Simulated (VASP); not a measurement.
# AcS2 (Fm-3m) in VASP: notebook, part 2 of 2

VASP 6.6.1. The steps go on from the part before.

### 3 Single point, PBEsol (26.73 Å³/atom)

This run uses another cell than the first one, of 26.73 Å³/atom.

Contents of INCAR:

```
PREC = Accurate ; ENCUT = 500
EDIFF = 1E-6 ; ISMEAR = 0
SIGMA = 0.05 ; LREAL = False
LASPH = True ; NELM = 200
ALGO = Normal ; ISIF = 2
LWAVE = False ; LCHARG = False
GGA = PS ; NBANDS = 18
GGA_COMPAT = False ; LMAXMIX = 6
```

Contents of KPOINTS:

```
Automatic mesh
0
Gamma
  8 8 8
```

Contents of POSCAR:

```
AcS2
1.0
    0.0000000000      3.4224458761      3.4224458761
    3.4224458761      0.0000000000      3.4224458761
    3.4224458761      3.4224458761      0.0000000000
Ac S
1 2
Direct
    0.0000000000      0.0000000000      0.0000000000
    0.2500000000      0.2500000000      0.2500000000
    0.7500000000      0.7500000000      0.7500000000
```

Potentials or basis: VASP PAW PBE potentials, release 64 (Ac, S).

On the command line:

```console
> cat potpaw_PBE.64/Ac/POTCAR potpaw_PBE.64/S/POTCAR > POTCAR
> mpirun -np 1 vasp_std > vasp.out
```

OUTCAR:

```text
PREC = Accurate
   ENCUT = 500
   EDIFF = 1E-6
   ISMEAR = 0
   LREAL = False
   LASPH = True
   NELM = 200
   ISIF = 2
   GGA = PS

 ion  position               nearest neighbor table
   1  0.000  0.000  0.000-   3 2.96   3 2.96   3 2.96   2 2.96   3 2.96   2 2.96   2 2.96   2 2.96

   2  0.250  0.250  0.250-   1 2.96   1 2.96   1 2.96   1 2.96
   3  0.750  0.750  0.750-   1 2.96   1 2.96   1 2.96   1 2.96

  LATTYP: Found a face centered cubic cell.
 ALAT       =     6.8448917522

  Lattice vectors:

 A1 = (   0.0000000000,   3.4224458761,   3.4224458761)
 A2 = (   3.4224458761,   0.0000000000,   3.4224458761)
 A3 = (   3.4224458761,   3.4224458761,   0.0000000000)

Analysis of symmetry for initial positions (statically):
=====================================================================
 Subroutine PRICEL returns:
 Original cell was already a primitive cell.

 Routine SETGRP: Setting up the symmetry group for a
 face centered cubic supercell.

 Subroutine GETGRP returns: Found 48 space group operations
 (whereof 48 operations were pure point group operations)
 out of a pool of 48 trial point group operations.

The static configuration has the point symmetry O_h .

Analysis of symmetry for dynamics (positions and initial velocities):
=====================================================================
 Subroutine PRICEL returns:
 Original cell was already a primitive cell.

 Routine SETGRP: Setting up the symmetry group for a
 face centered cubic supercell.

 Subroutine GETGRP returns: Found 48 space group operations
 (whereof 48 operations were pure point group operations)
 out of a pool of 48 trial point group operations.

The dynamic configuration has the point symmetry O_h .

 Subroutine INISYM returns: Found 48 space group operations
 (whereof 48 operations are pure point group operations),
 and found     1 'primitive' translations
[... 108 lines left out ...]
   NELECT =      23.0000    total number of electrons
   NUPDOWN=      -1.0000    fix difference up-down
   EMIN   =  10.00;   EMAX   =-10.00  energy-range for DOS
[... 5 lines left out ...]
     AMIX     =   0.40;   BMIX     =  1.00
     AMIX_MAG =   1.60;   BMIX_MAG =  1.00
  volume/ion in A,a.u.               =      26.73       180.35
  Fermi-wavevector in a.u.,A,eV,Ry     =   1.079703  2.040342 15.861100  1.165758
  Thomas-Fermi vector in A             =   2.215675
   LORBIT       =      0    0 simple, 1 ext, 2 COOP (PROOUT), +10 PAW based schemes
   GGA     = PS    functional components
   LHFCALC =     F    Hartree Fock is set to
   AEXX    =    0.0000 exact exchange contribution
   IVDW    =     0    specifies the selected vdW correction
   LEPSILON=     F    determine dielectric tensor
   LRPA    =     F    only Hartree local field effects (RPA)
 non-spin polarized calculation
 Gauss-broadening in eV      SIGMA  =   0.05
  energy-cutoff  :      500.00
  volume of cell :       80.18
 maximum number of plane-waves:      2085
   NGX = 17   NGY = 17   NGZ = 17

 number of electron      23.0000003 magnetization

 Free energy of the ion-electron system (eV)
  ---------------------------------------------------
  ext. energy  EPLUGINS =         0.00000000
  ---------------------------------------------------
  free energy    TOTEN  =       -17.85266814 eV

  energy without entropy =      -17.84421823  energy(sigma->0) =      -17.84844318

 E-fermi :   4.1112     XC(G=0):  -9.6624

 val. band max:        4.0955803595   @ k =   0.2500   0.1250   0.0000
 cond. band min:       4.1364501764   @ k =  -0.2500   0.3750   0.1250
 fundamental gap:      0.0408698170
 Fermi energy:         4.1112451943

 k-point     1 :       0.0000    0.0000    0.0000
  band No.  band energies     occupation
      1     -29.0244      2.00000
      2      -8.8966      2.00000
      3      -8.8966      2.00000
      4      -8.8966      2.00000
      5      -7.7857      2.00000
      6      -6.1693      2.00000
[... 481 lines left out ...]
      5      -6.5103      2.00000
      6      -5.7754      2.00000
[... 10 lines left out ...]
     17      10.8269      0.00000
     18      10.8475      0.00000

 [... further k-points ...]

------------------------ aborting loop because EDIFF is reached ----------------------------------------

  FORCE on cell =-STRESS in cart. coord.  units (eV):
  Direction    XX          YY          ZZ          XY          YZ          ZX
  --------------------------------------------------------------------------------------
  -------------------------------------------------------------------------------------
  Total        1.3139494      1.3139494      1.3139494      0.0000000      0.0000000      0.0000000
  in kB       26.2572641     26.2572641     26.2572641      0.0000000      0.0000000      0.0000000
  external PRESSURE =      26.2572641 kB  Pullay stress =       0.0000000 kB

 VOLUME and BASIS-vectors are now :
 -----------------------------------------------------------------------------
  energy-cutoff  :      500.00
  volume of cell :       80.18
      direct lattice vectors                 reciprocal lattice vectors
     0.000000000  3.422445876  3.422445876    -0.146094348  0.146094348  0.146094348
     3.422445876  0.000000000  3.422445876     0.146094348 -0.146094348  0.146094348
     3.422445876  3.422445876  0.000000000     0.146094348  0.146094348 -0.146094348

 POSITION                                       TOTAL-FORCE (eV/Angst)
 -----------------------------------------------------------------------------------
      0.00000      0.00000      0.00000        -0.000000      0.000000     -0.000000
      1.71122      1.71122      1.71122        -0.000000     -0.000000     -0.000000
      5.13367      5.13367      5.13367         0.000000      0.000000      0.000000
 -----------------------------------------------------------------------------------
    total drift:                                0.000000      0.000000      0.000000

  FREE ENERGIE OF THE ION-ELECTRON SYSTEM (eV)
  ---------------------------------------------------
  free  energy   TOTEN  =       -17.8526681418 eV

  energy  without entropy=      -17.8442182263  energy(sigma->0) =      -17.84844318
```

OSZICAR:

```text
N       E                     dE             d eps       ncg     rms          rms(c)
DAV:   1     0.196227297520E+03    0.19623E+03   -0.88340E+03  1044   0.108E+03
DAV:   2     0.937815376809E+01   -0.18685E+03   -0.18201E+03  1252   0.263E+02
DAV:   3    -0.169041105507E+02   -0.26282E+02   -0.26007E+02  1486   0.964E+01
DAV:   4    -0.181189788882E+02   -0.12149E+01   -0.12057E+01  1944   0.225E+01
DAV:   5    -0.181387927931E+02   -0.19814E-01   -0.19799E-01  1582   0.219E+00    0.183E+01
DAV:   6    -0.178794266654E+02    0.25937E+00   -0.56378E-01  1452   0.343E+00    0.116E+01
DAV:   7    -0.178581666973E+02    0.21260E-01   -0.35663E-01  1656   0.293E+00    0.126E+00
DAV:   8    -0.178513709031E+02    0.67958E-02   -0.72599E-02  1504   0.143E+00    0.321E-01
DAV:   9    -0.178523373482E+02   -0.96645E-03   -0.40259E-03  1536   0.423E-01    0.114E-01
DAV:  10    -0.178525385476E+02   -0.20120E-03   -0.24106E-04  1790   0.961E-02    0.311E-02
DAV:  11    -0.178526627902E+02   -0.12424E-03   -0.16194E-04  1246   0.576E-02    0.395E-02
DAV:  12    -0.178526668141E+02   -0.40239E-05   -0.82357E-06  1590   0.191E-02    0.139E-02
DAV:  13    -0.178526682531E+02   -0.14391E-05   -0.35567E-06  1350   0.915E-03    0.325E-03
DAV:  14    -0.178526681418E+02    0.11129E-06   -0.55751E-07  1188   0.480E-03
   1 F= -.17852668E+02 E0= -.17848443E+02  d E =-.844992E-02
```

Wall time 84 s (1 thread of Intel Xeon 8259CL, shared host); peak memory 0.23 GiB.

What came out:

```yaml
Free_energy: -17.8527 eV
Pressure: 2.6 GPa
Band_gap_on_the_k_mesh: zero (an odd number of electrons rules out a gap without spin polarisation)
```

Caveat: the PAW data sets were made with another functional, which shifts forces and pressure a little; spin-orbit coupling is left out, which moves the levels of the heavy elements; an odd number of electrons without spin polarisation forces a metal; a magnetic or distorted state may lie lower.

The gap in the log of VASP goes by the Fermi energy; the results here count the filled bands.